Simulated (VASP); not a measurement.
**Mg2Cl: single point with PBE**

System: Mg2Cl, a sheet with vacuum.

```xyz
3
Lattice="5.4297 0.0000 0.0000 -2.7148 4.7023 0.0000 0.0000 0.0000 23.8000" Properties=species:S:1:pos:R:3 pbc="T T T"
Mg    2.7148    1.5674    7.0000
Mg    0.0000    3.1348    7.0000
Cl    0.0000    0.0000    7.0000
```

The cell was generated, and may not be a known phase.

```yaml
Program: VASP 6.6.1
Task: single point
Functional: PBE
Potentials_or_basis: VASP PAW PBE potentials, release 64 (Mg, Cl)
Cutoff: 520 eV
k_mesh: 12 × 12 × 1
Occupations: gaussian, width 0.1 eV
Spin: no spin polarisation
```

| Item | Value |
| --- | --- |
| Band gap on the k mesh | zero (an odd number of electrons rules out a gap without spin polarisation) |

Levels at points of the mesh, in eV from the Fermi level:
```tsv
k point	band 2	band 3	band 4	band 5	band 6	band 7	band 8	band 9	band 10	band 11
(0.00, 0.00, 0.00)	-3.94	-3.94	-3.46	-2.91	1.24	1.58	1.58	2.80	3.04	3.74
(0.50, 0.00, 0.00)	-4.88	-4.10	-3.34	-1.10	-0.11	1.58	2.72	2.98	4.03	4.76
```

Run time: 3.4 min on 1 thread of Intel Xeon 8481C, with other jobs on the host, peak memory 0.65 GiB.
